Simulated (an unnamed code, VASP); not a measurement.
ZnCu2: VASP beside the unnamed code

POSCAR

```
ZnCu2
1.0
    2.5838256049      0.0000000000      0.0000000000
   -1.2919128025      2.2376586128      0.0000000000
    0.0000000000      0.0000000000      6.2933738000
Zn Cu
1 2
Direct
    0.0000000000      0.0000000000      0.0000000000
    0.3333333333      0.6666666667      0.6621414900
    0.6666666667      0.3333333333      0.3378585100
```

File INCAR.step1:

```
SYSTEM = ZnCu2
ALGO = Normal
EDIFF = 1E-4
ENCUT = 520
GGA = PE
ISMEAR = 0
LASPH = .True.
LCHARG = .False.
LREAL = .False.
LWAVE = .True.
NBANDS = 24
NELM = 100
PREC = Accurate
SIGMA = 0.1
```

File INCAR.step2:

```
SYSTEM = ZnCu2
ALGO = Normal
EDIFF = 1E-7
ENCUT = 520
ISIF = 2
ISMEAR = 0
ISTART = 1
LASPH = .True.
LCHARG = .False.
LMIXTAU = .True.
LREAL = .False.
LWAVE = .False.
METAGGA = R2SCAN
NBANDS = 24
NELM = 100
PREC = Accurate
SIGMA = 0.1
```

KPOINTS

```
k-points
0
Gamma
  18 18 8
  0 0 0
```

Input for the unnamed code:

```yaml
crystal:
  lattice:
    - [2.5838256049, 0.0, 0.0]
    - [-1.2919128025, 2.2376586128, 0.0]
    - [0.0, 0.0, 6.2933738]
  atoms:
    - { symbol: Zn, position: [0.0, 0.0, 0.0] }
    - { symbol: Cu, position: [0.3333333333, 0.6666666667, 0.66214149] }
    - { symbol: Cu, position: [0.6666666667, 0.3333333333, 0.33785851] }
basis:
  ecutwfc: 500
kpoints:
  mp_grid: { grid: [18, 18, 8] }
hamiltonian:
  xc: r2scan
scf:
  occupations: { method: gaussian, width: 0.1 }
output:
  forces: true
  stress: true
  eigenvalues: true
```

Alike in both runs: task single point; functional r2SCAN; k mesh 18 × 18 × 8; occupations gaussian, width 0.1 eV; no spin polarisation.

```csv
,VASP,unnamed code
version,VASP 6.6.1,unnamed code
potentials or method,"VASP PAW PBE potentials, release 64 (Zn, Cu), cutoff 520 eV","scalar-relativistic, plane waves, PAW"
valence electrons in the cell,34,50
```

```csv
,VASP,unnamed code,unnamed code less VASP
gap on the k mesh at the Fermi level (eV),none,none,-
pressure (GPa),0.7,0.2,-0.57
"traceless stress, the component that is largest in VASP (GPa)",-0.89,-0.93,-0.037
rms of the force components (eV/Å),0.005,0.001,-0.0041
```

VASP's potentials were made for PBE, not for r2SCAN. Atom by atom the forces differ by 0.005 eV/Å (rms over components). A gap of «none» marks a metal or a gap that the smearing closes. VASP's potentials hold 34 valence electrons a cell and the unnamed code's 50, so a difference there can come from the potentials and not from the codes.
